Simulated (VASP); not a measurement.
# ThO6C4 in VASP: single point with PBE

Aim: the single point of ThO6C4 with PBE.

All numbers are computed with VASP 6.6.1; they aren't measurements. Logs are shortened: lines on timing, memory, paths and dates and some standing lists are left out, and cuts for length are marked.

**1. The cell of the first run**

The cell holds a molecule in a box, 11 atoms: a = 16.960 Å, b = 16.940 Å, c = 12.360 Å, α = 90.00°, β = 90.00°, γ = 90.00°.

**2. Single point, PBE**

Input file INCAR:

```
PREC = Accurate
ENCUT = 520
EDIFF = 1E-6
ISMEAR = 0
SIGMA = 0.01
LREAL = False
LASPH = True
NELM = 100
ALGO = Fast
ISIF = 2
LWAVE = False
LCHARG = False
GGA = PE
NBANDS = 43
```

Input file KPOINTS:

```
Automatic mesh
0
Gamma
  1 1 1
```

Input file POSCAR:

```
ThC4O6
1.0
   16.9600000000      0.0000000000      0.0000000000
    0.0000000000     16.9400000000      0.0000000000
    0.0000000000      0.0000000000     12.3600000000
Th O C
1 6 4
Direct
    0.4954056600      0.5040856000      0.4999741100
    0.4559410400      0.5433187700      0.6358705500
    0.4559410400      0.5433187700      0.3640776700
    0.7347211100      0.5494557300      0.4999741100
    0.5122676900      0.7343884300      0.4999741100
    0.2653301900      0.4849380200      0.4999741100
    0.4464516500      0.2656434500      0.4999741100
    0.6706468200      0.5323813500      0.4999741100
    0.5255277100      0.6692396700      0.4999741100
    0.3306090800      0.4726989400      0.4999741100
    0.4654946900      0.3292231400      0.4999741100
```

Potentials or basis: VASP PAW PBE potentials, release 64 (Th, O, C).

Launch:

```bash
> cat potpaw_PBE.64/Th/POTCAR potpaw_PBE.64/O/POTCAR potpaw_PBE.64/C/POTCAR > POTCAR
> mpirun -np 1 vasp_gam > vasp.out
```

OUTCAR:

```text
PREC = Accurate
   ENCUT = 520
   EDIFF = 1E-6
   ISMEAR = 0
   LREAL = False
   LASPH = True
   NELM = 100
   ISIF = 2
   GGA = PE

 ion  position               nearest neighbor table
   1  0.495  0.504  0.500-   3 1.93   2 1.93   9 2.84  10 2.85
   2  0.456  0.543  0.636-   1 1.93
   3  0.456  0.543  0.364-   1 1.93
   4  0.735  0.549  0.500-   8 1.12
   5  0.512  0.734  0.500-   9 1.13
   6  0.265  0.485  0.500-  10 1.13
   7  0.446  0.266  0.500-  11 1.12
   8  0.671  0.532  0.500-   4 1.12
   9  0.526  0.669  0.500-   5 1.13   1 2.84
  10  0.331  0.473  0.500-   6 1.13   1 2.85
  11  0.465  0.329  0.500-   7 1.12

  LATTYP: Found a simple orthorhombic cell.
 ALAT       =    12.3600000000
 B/A-ratio  =     1.3705501618
 C/A-ratio  =     1.3721682848

  Lattice vectors:

 A1 = (   0.0000000000,   0.0000000000, -12.3600000000)
 A2 = (   0.0000000000,  16.9400000000,   0.0000000000)
 A3 = (  16.9600000000,   0.0000000000,   0.0000000000)

Analysis of symmetry for initial positions (statically):
=====================================================================
 Subroutine PRICEL returns:
 Original cell was already a primitive cell.

 Routine SETGRP: Setting up the symmetry group for a
 simple orthorhombic supercell.

 Subroutine GETGRP returns: Found  2 space group operations
 (whereof  1 operations were pure point group operations)
 out of a pool of  8 trial point group operations.

The static configuration has the point symmetry C_1 .
 The point group associated with its full space group is C_1h.

Analysis of symmetry for dynamics (positions and initial velocities):
=====================================================================
 Subroutine PRICEL returns:
 Original cell was already a primitive cell.

 Routine SETGRP: Setting up the symmetry group for a
 simple orthorhombic supercell.

 Subroutine GETGRP returns: Found  2 space group operations
 (whereof  1 operations were pure point group operations)
 out of a pool of  8 trial point group operations.

The dynamic configuration has the point symmetry C_1 .
[... 97 lines left out ...]
   NSW    =      0    number of steps for IOM
   IBRION =     -1    ionic relax: 0-MD 1-quasi-New 2-CG
   NFREE  =      0    steps in history (QN), initial steepest desc. (CG)
   ISIF   =      2    stress and relaxation
   ISYM   =      2    0-nonsym 1-usesym 2-fastsym
   POTIM  = 0.5000    time-step for ionic-motion
   TEBEG  =    0.0;   TEEND  =   0.0 temperature during run
   PSTRESS=    0.0 pullay stress
   NELECT =      64.0000    total number of electrons
   NUPDOWN=      -1.0000    fix difference up-down
   EMIN   =  10.00;   EMAX   =-10.00  energy-range for DOS
   EFERMI =   0.00;   METHOD = LEGACY
   ISMEAR =     0;   SIGMA  =   0.01  broadening in eV -4-tet -1-fermi 0-gaus
   EFERMI_NEDOS =   21; number of points for ismear=-14 and -15
   IALGO  =     68    algorithm
   IMIX   =      4    mixing-type and parameters
     AMIX     =   0.40;   BMIX     =  1.00
     AMIX_MAG =   1.60;   BMIX_MAG =  1.00
  volume/ion in A,a.u.               =     322.82      2178.52
  Fermi-wavevector in a.u.,A,eV,Ry     =   0.429222  0.811112  2.506625  0.184232
  Thomas-Fermi vector in A             =   1.396996
   LORBIT       =      0    0 simple, 1 ext, 2 COOP (PROOUT), +10 PAW based schemes
   GGA     = PE    functional components
   LHFCALC =     F    Hartree Fock is set to
   AEXX    =    0.0000 exact exchange contribution
   IVDW    =     0    specifies the selected vdW correction
   LEPSILON=     F    determine dielectric tensor
   LRPA    =     F    only Hartree local field effects (RPA)
 non-spin polarized calculation
 RMM-DIIS sequential band-by-band and
 Gauss-broadening in eV      SIGMA  =   0.01
  energy-cutoff  :      520.00
  volume of cell :     3551.06
 maximum number of plane-waves:     47739
 NGX is ok and might be reduce to   126
   NGX = 63   NGY = 63   NGZ = 45

 number of electron      63.9999995 magnetization

 Free energy of the ion-electron system (eV)
  ---------------------------------------------------
  ext. energy  EPLUGINS =         0.00000000
  ---------------------------------------------------
  free energy    TOTEN  =       -82.90987813 eV

  energy without entropy =      -82.90987813  energy(sigma->0) =      -82.90987813

 E-fermi :  -4.5084     XC(G=0):  -0.7884

 val. band max:       -4.6465989569   @ k =   0.0000   0.0000   0.0000
 cond. band min:      -3.2019606698   @ k =   0.0000   0.0000   0.0000
 fundamental gap:      1.4446382871
 Fermi energy:        -4.5083634467

 k-point     1 :       0.0000    0.0000    0.0000
  band No.  band energies     occupation
      1     -41.4163      2.00000
      2     -30.1926      2.00000
      3     -30.1887      2.00000
      4     -29.2336      2.00000
      5     -29.2286      2.00000
      6     -23.7815      2.00000
[... 35 lines left out ...]
     42       0.0550      0.00000
     43       0.2444      0.00000

------------------------ aborting loop because EDIFF is reached ----------------------------------------

  FORCE on cell =-STRESS in cart. coord.  units (eV):
  Direction    XX          YY          ZZ          XY          YZ          ZX
  --------------------------------------------------------------------------------------
  -------------------------------------------------------------------------------------
  Total        4.4731942      4.4179965      2.5486786     -0.2035923      0.0000000      0.0000000
  in kB        2.0182298      1.9933255      1.1499208     -0.0918574      0.0000000      0.0000000
  external PRESSURE =       1.7204920 kB  Pullay stress =       0.0000000 kB

 VOLUME and BASIS-vectors are now :
 -----------------------------------------------------------------------------
  energy-cutoff  :      520.00
  volume of cell :     3551.06
      direct lattice vectors                 reciprocal lattice vectors
    16.960000000  0.000000000  0.000000000     0.058962264  0.000000000  0.000000000
     0.000000000 16.940000000  0.000000000     0.000000000  0.059031877  0.000000000
     0.000000000  0.000000000 12.360000000     0.000000000  0.000000000  0.080906149

 POSITION                                       TOTAL-FORCE (eV/Angst)
 -----------------------------------------------------------------------------------
      8.40208      8.53921      6.17968         0.667764     -0.667666      0.000000
      7.73276      9.20382      7.85936        -0.310374      0.308591      0.799439
      7.73276      9.20382      4.50000        -0.310374      0.308591     -0.799439
     12.46087      9.30778      6.17968         2.057386      0.531344      0.000000
      8.68806     12.44054      6.17968        -0.377726      1.977827      0.000000
      4.50000      8.21485      6.17968        -1.975260      0.350005      0.000000
      7.57182      4.50000      6.17968        -0.596879     -2.055662      0.000000
     11.37417      9.01854      6.17968        -2.147210     -0.554608      0.000000
      8.91295     11.33692      6.17968         0.359127     -2.011325      0.000000
      5.60713      8.00752      6.17968         2.009540     -0.326845      0.000000
      7.89479      5.57704      6.17968         0.624007      2.139748      0.000000
 -----------------------------------------------------------------------------------
    total drift:                               -0.004824      0.005488     -0.000004

  FREE ENERGIE OF THE ION-ELECTRON SYSTEM (eV)
  ---------------------------------------------------
  free  energy   TOTEN  =       -82.9098781339 eV

  energy  without entropy=      -82.9098781339  energy(sigma->0) =      -82.90987813
```

OSZICAR:

```text
N       E                     dE             d eps       ncg     rms          rms(c)
DAV:   1     0.783645606948E+03    0.78365E+03   -0.18252E+04   102   0.938E+02
DAV:   2     0.267331448051E+03   -0.51631E+03   -0.49072E+03   148   0.168E+02
DAV:   3    -0.533789048840E+02   -0.32071E+03   -0.31483E+03   116   0.144E+02
[... 32 lines left out ...]
RMM:  36    -0.829098735493E+02   -0.20035E-05   -0.21217E-05    47   0.566E-03    0.212E-02
RMM:  37    -0.829098750435E+02   -0.14942E-05   -0.15652E-05    43   0.494E-03    0.220E-02
RMM:  38    -0.829098763683E+02   -0.13249E-05   -0.13875E-05    38   0.458E-03    0.226E-02
RMM:  39    -0.829098773036E+02   -0.93529E-06   -0.10227E-05    35   0.399E-03    0.233E-02
RMM:  40    -0.829098781339E+02   -0.83022E-06   -0.86244E-06    41   0.365E-03
   1 F= -.82909878E+02 E0= -.82909878E+02  d E =-.577894E-85
```

stdout:

```text
POSCAR found type information on POSCAR ThO C
 POSCAR found :  3 types and      11 ions
 scaLAPACK will be used
 LDA part: xc-table for (Slater+PW92), standard interpolation
 POSCAR, INCAR and KPOINTS ok, starting setup
 FFT: planning ... GRIDC
 FFT: planning ... GRID_SOFT
 FFT: planning ... GRID
 WAVECAR not read
 entering main loop
WARNING in EDDRMM: call to ZHEGV failed, returncode =   6  3     36
```

It took 19 min on 1 thread of AMD EPYC 7R43 (Zen 3), shared host; peak memory 2.5 GiB.

Results:

```yaml
Free_energy: -82.9099 eV
Largest_force: 2.229 eV/Å
Gap_between_the_frontier_levels: 1.44 eV
```

Forces on the atoms (eV/Å):
```
Th   0.668 -0.668  0.000
O   -0.310  0.309  0.799
O   -0.310  0.309 -0.799
O    2.057  0.531  0.000
O   -0.378  1.978  0.000
O   -1.975  0.350  0.000
O   -0.597 -2.056  0.000
C   -2.147 -0.555  0.000
C    0.359 -2.011  0.000
C    2.010 -0.327  0.000
C    0.624  2.140  0.000
```

Caveat: spin-orbit coupling is left out, which moves the levels of the heavy elements.
